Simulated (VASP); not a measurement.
Here is a VASP 6.6.1 calculation.

POSCAR

```
SnTe
1.0
    3.1422500000      3.1422500000      0.0000000000
   -3.1422500000      3.1422500000      0.0000000000
    0.0000000000      0.0000000000     41.2802450000
Te Sn
10 10
Direct
    0.4994850000      0.4998510000      0.1570800000
    0.5009670000      0.5004050000      0.3093190000
    0.5004870000      0.5007920000      0.4619340000
    0.5004330000      0.5012490000      0.6143300000
    0.5008670000      0.4998190000      0.7671150000
    0.0000640000      0.9999100000      0.2331400000
    0.0008930000      0.9999770000      0.3859140000
    0.0003970000      0.0009750000      0.5383190000
    0.0006170000      0.0004570000      0.6909190000
    0.0008620000      0.9991480000      0.8431910000
    0.0025870000      0.0021470000      0.1614690000
    0.0044610000      0.0010590000      0.3114330000
    0.0020090000      0.0021670000      0.4630830000
    0.0008810000      0.0023820000      0.6159600000
    0.0006990000      0.9990560000      0.7704670000
    0.5009120000      0.5002530000      0.2298250000
    0.5030620000      0.5006900000      0.3843220000
    0.5014120000      0.5025850000      0.5371520000
    0.5008460000      0.5019680000      0.6888240000
    0.4998690000      0.4976540000      0.8387960000
```

Contents of INCAR.step1:

```
SYSTEM = SnTe
PREC = Accurate
ENCUT = 520
ISMEAR = -1
SIGMA = 0.05
LREAL = Auto
LASPH = .TRUE.
NELM = 60
NBANDS = 116
GGA = PE
ALGO = Normal
EDIFF = 1E-4
LWAVE = .TRUE.
LCHARG = .FALSE.
KPAR = 4
```

File INCAR.step2:

```
SYSTEM = SnTe
PREC = Accurate
ENCUT = 520
EDIFF = 1E-6
ISMEAR = -1
SIGMA = 0.05
LREAL = Auto
LASPH = .TRUE.
NELM = 60
ALGO = Normal
ISIF = 2
LWAVE = .FALSE.
LCHARG = .FALSE.
METAGGA = R2SCAN
LMIXTAU = .TRUE.
NBANDS = 116
ISTART = 1
KPAR = 4
```

File KPOINTS:

```
regular mesh
0
G
  4 4 1
  0 0 0
```

Potentials or basis: VASP PAW PBE potentials, release 64 (Te, Sn_d).

Launch:

```console
$ cat potpaw_PBE.64/Te/POTCAR potpaw_PBE.64/Sn_d/POTCAR > POTCAR
$ cp INCAR.step1 INCAR
$ mpirun -np 4 vasp_std > vasp.out
$ cp INCAR.step2 INCAR
$ mpirun -np 4 vasp_std > vasp.out
```

Question: Predict the largest force.

Answer: 0.107 eV/Å.

Question: What does it give for the band gap on the k mesh?

Answer: 0.48 eV.

Forces in eV/Å, atoms in the order of the input:
```
Te  -0.003 -0.006 -0.011
Te  -0.004 -0.012  0.085
Te  -0.002 -0.005  0.049
Te   0.001 -0.001  0.067
Te   0.006  0.003  0.107
Te  -0.005 -0.007 -0.106
Te   0.000  0.002 -0.062
Te  -0.001 -0.005 -0.055
Te  -0.003 -0.003 -0.080
Te  -0.005  0.004  0.011
Sn   0.001  0.004 -0.045
Sn   0.005  0.003  0.028
Sn   0.000 -0.001  0.019
Sn   0.004  0.003  0.031
Sn   0.001 -0.002  0.072
Sn   0.006  0.013 -0.054
Sn   0.000  0.006 -0.026
Sn   0.005  0.005 -0.027
Sn  -0.003 -0.004 -0.040
Sn  -0.003  0.003  0.037
```

Caveat: there is no dipole correction, which matters where the two faces differ; semilocal functionals underestimate gaps, and a narrow one can read as zero; the PAW data sets were made with another functional, which shifts forces and pressure a little; spin-orbit coupling is left out, which moves the levels of the heavy elements.

Run time: the r2SCAN single point behind this (20 atoms in its input) took 45 min (wall time) on 4 MPI ranks of Intel Xeon Platinum 8488C (Sapphire Rapids). The host was shared, so the time is rough.
